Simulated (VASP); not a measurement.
A run of VASP 6.6.1:

The input INCAR:

```
SYSTEM = Be
ALGO     = Normal         ! electronic algorithm
EDIFF    = 1E-6           ! SCF threshold, eV
ENCUT    = 520            ! plane-wave cutoff, eV
GGA      = CA             ! functional
ISIF     = 2              ! what is computed and relaxed
ISMEAR   = -1             ! smearing method
LASPH    = .TRUE.         ! aspherical terms in the spheres
LCHARG   = .FALSE.        ! write CHGCAR
LREAL    = .FALSE.        ! projectors in reciprocal space
LWAVE    = .FALSE.        ! write WAVECAR
NBANDS   = 9              ! bands
NELM     = 80             ! most SCF steps
PREC     = Accurate       ! precision mode
SIGMA    = 0.1            ! smearing width, eV
```

Contents of KPOINTS:

```
k-points
0
G
  22 22 12
  0 0 0
```

The input POSCAR:

```
Be
1.0
    2.2259031090      0.0000000000      0.0000000000
   -1.1129515545      1.9276886387      0.0000000000
    0.0000000000      0.0000000000      3.5172577067
Be
2
Direct
    0.3333333333      0.6666666667      0.2500000000
    0.6666666667      0.3333333333      0.7500000000
```

Potentials or basis: VASP PAW LDA potentials, release 64 (Be).

Launch:

```console
$ cat potpaw_LDA.64/Be/POTCAR > POTCAR
$ mpirun -np 1 vasp_std > vasp.out
```

Hardware: 1 thread of Intel Xeon 8481C, with other jobs on the host.

Question: Estimate the wall time of this run.

Answer: It took 13 s on 1 thread of Intel Xeon 8481C, with other jobs on the host, peak memory 0.15 GiB. Counts: scf iterations 10, k points 364.
